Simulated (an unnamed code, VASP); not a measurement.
# Two plane-wave programs on NbRu

```
Nb Ru
1.0
     3.11939    0.00000    0.00000
     0.00000    3.11939    0.00000
     0.00000    0.00000    3.11939
Nb Ru
1 1
Direct
  0.00000 0.00000 0.00000
  0.50000 0.50000 0.50000
```

Alike in both runs: functional LDA; k mesh 14 × 14 × 14; occupations gaussian, width 0.1 eV; no spin polarisation.

The unnamed code relaxed the structure, and its values are those at the end. VASP's run is a single point on that final structure, the one shown.

|  | VASP | unnamed code |
| --- | --- | --- |
| version | VASP 6.6.1 | unnamed code |
| potentials or method | VASP PAW LDA potentials, release 64 (Nb_sv, Ru_pv) | scalar-relativistic, plane waves, PAW |
| plane-wave cutoff (eV) | 520 | 420 |
| valence electrons in the cell | 27 | 29 |

|  | VASP | unnamed code | unnamed code less VASP |
| --- | --- | --- | --- |
| gap on the k mesh at the Fermi level (eV) | none | none | - |
| pressure (GPa) | 0.2 | 0.0 | -0.24 |

LDA's correlation is that of Perdew and Zunger in VASP and of Perdew and Wang (1992) in the unnamed code. A gap of «none» marks a metal or a gap that the smearing closes. VASP's potentials hold 27 valence electrons a cell and the unnamed code's 29, so a difference there can come from the potentials and not from the codes.

Run times:

- unnamed code: 31 s of wall time on 1 thread of an Arm Neoverse N1, started by `dft run input.yaml --threads 1 --pin off --max-ram 2560MiB --backend cpu --events-out ev --progress --plain --runs-dir out`.

Each time is that of a single run on a shared host, so it is rough. The unnamed code's time covers its whole relaxation, of 4 steps. The unnamed code was a development build.
